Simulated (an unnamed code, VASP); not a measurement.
One calculation of InAs, two programs

The input POSCAR:

```
InAs
1.0
    0.0650020454      3.0585007089      3.0585007089
    3.0585007089      0.0650020454      3.0585007089
    3.0585007089      3.0585007089      0.0650020454
In As
1 1
Direct
    0.0017717275      0.0017717275      0.0017717275
    0.2482282725      0.2482282725      0.2482282725
```

Contents of INCAR.step1:

```
SYSTEM = InAs
PREC = Accurate ; ENCUT = 560
ISMEAR = -1 ; SIGMA = 0.02
LREAL = .False. ; LASPH = .True.
NELM = 120 ; NBANDS = 21
GGA = PE ; ALGO = Normal
EDIFF = 1E-5 ; LWAVE = .True.
LCHARG = .False. ; GGA_COMPAT = .False.
```

INCAR.step2

```
SYSTEM = InAs
PREC = Accurate ; ENCUT = 560
EDIFF = 1E-6 ; ISMEAR = -1
SIGMA = 0.02 ; LREAL = .False.
LASPH = .True. ; NELM = 120
ALGO = Normal ; ISIF = 2
LWAVE = .False. ; LCHARG = .False.
METAGGA = R2SCAN ; LMIXTAU = .True.
NBANDS = 21 ; ISTART = 1
GGA_COMPAT = .False.
```

KPOINTS

```
Automatic mesh
0
Gamma
  8 8 8
  0 0 0
```

Input for the unnamed code:

```yaml
crystal:
  lattice:
    - [0.0650020454, 3.0585007089, 3.0585007089]
    - [3.0585007089, 0.0650020454, 3.0585007089]
    - [3.0585007089, 3.0585007089, 0.0650020454]
  atoms:
    - { symbol: In, position: [0.0017717275, 0.0017717275, 0.0017717275] }
    - { symbol: As, position: [0.2482282725, 0.2482282725, 0.2482282725] }
kpoints:
  mp_grid: { grid: [8, 8, 8] }
  band_path:
    path:
      - [0.0, 0.0, 0.0]
      - [-0.5, -0.5, 0.0]
      - [-0.375, -0.375, 0.25]
      - [-0.375, 0.0, 0.375]
      - [0.0, 0.0, 0.5]
      - [-0.5, -0.25, 0.25]
      - [-0.01888, -0.01888, -0.01888]
    npoints: 1
hamiltonian:
  xc: r2scan
scf:
  occupations: { method: fermi_dirac, width: 0.02 }
  n_extra_bands: 4
output:
  forces: true
  stress: true
  eigenvalues: true
```

Change from the starting cell: epitaxial_111 strain -2.0%.

Alike in both runs: task single point; functional r2SCAN; k mesh 8 × 8 × 8; occupations fermi-dirac, width 0.02 eV; no spin polarisation.

|  | VASP | unnamed code |
| --- | --- | --- |
| version | VASP 6.6.1 | unnamed code |
| potentials or method | VASP PAW PBE potentials, release 64 (In_d, As_d) | plane waves, PAW |
| plane-wave cutoff (eV) | 560 | 500 |
| valence electrons in the cell | 28 | 28 |

The unnamed code gave:

* pressure (GPa): 1.7
* traceless stress, the component that is largest in VASP (GPa): -0.87

Which values does VASP return?

Pressure (GPa): 1.8; traceless stress, the component that is largest in VASP (GPa): -0.87.

VASP's potentials were made for PBE, not for r2SCAN. With one functional, cell and mesh, what is left measures potentials, basis and numerics.

Run times:

- unnamed code: 5.6 s of wall time on 2 threads of an AMD EPYC 7R13 (Zen 3), started by `dft run input.yaml --threads 2 --pin off --max-ram 20275MiB --backend cpu --events-out ev --progress --plain --runs-dir out`.

Each time is that of a single run on a shared host, so it is rough. A run may also have computed things that aren't shown. The unnamed code was a development build.
